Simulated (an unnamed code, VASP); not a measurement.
RbCl in VASP and in the unnamed code

```
Rb Cl
1.0
     0.00000    3.26399    3.26399
     3.26399    0.00000    3.26399
     3.26399    3.26399    0.00000
Rb Cl
1 1
Cartesian
  0.0000 0.0000 0.0000
  3.2640 3.2640 3.2640
```

Change from the starting cell: volume scaled by 0.96.

Alike in both runs: task single point; functional PBEsol; k mesh 8 × 8 × 8; occupations fermi-dirac, width 0.02 eV; no spin polarisation.

```csv
,VASP,unnamed code
version,VASP 6.6.1,unnamed code
potentials or method,"VASP PAW PBE potentials, release 64 (Rb_sv, Cl), cutoff 500 eV","all-electron LAPW, scalar-relativistic"
```

```csv
,VASP,unnamed code,unnamed code less VASP
gap on the k mesh at the Fermi level (eV),4.91,4.92,+0.004
pressure (GPa),0.1,0.1,-0.01
```

VASP's potentials were made for PBE, not for PBEsol. The unnamed code ran all-electron here, and VASP with PAW potentials.

Cost of the runs:

- unnamed code: 2.7 s of wall time on 1 thread of an Intel Xeon Platinum 8581C (Emerald Rapids), started by `dft run input.yaml --threads 1 --pin off --max-ram 2048MiB --backend cpu --events-out ev --progress --plain --runs-dir out`.

Each run was timed once on a host shared with other jobs, which can slow it. A run may also have computed things that aren't shown. The unnamed code was a development build.
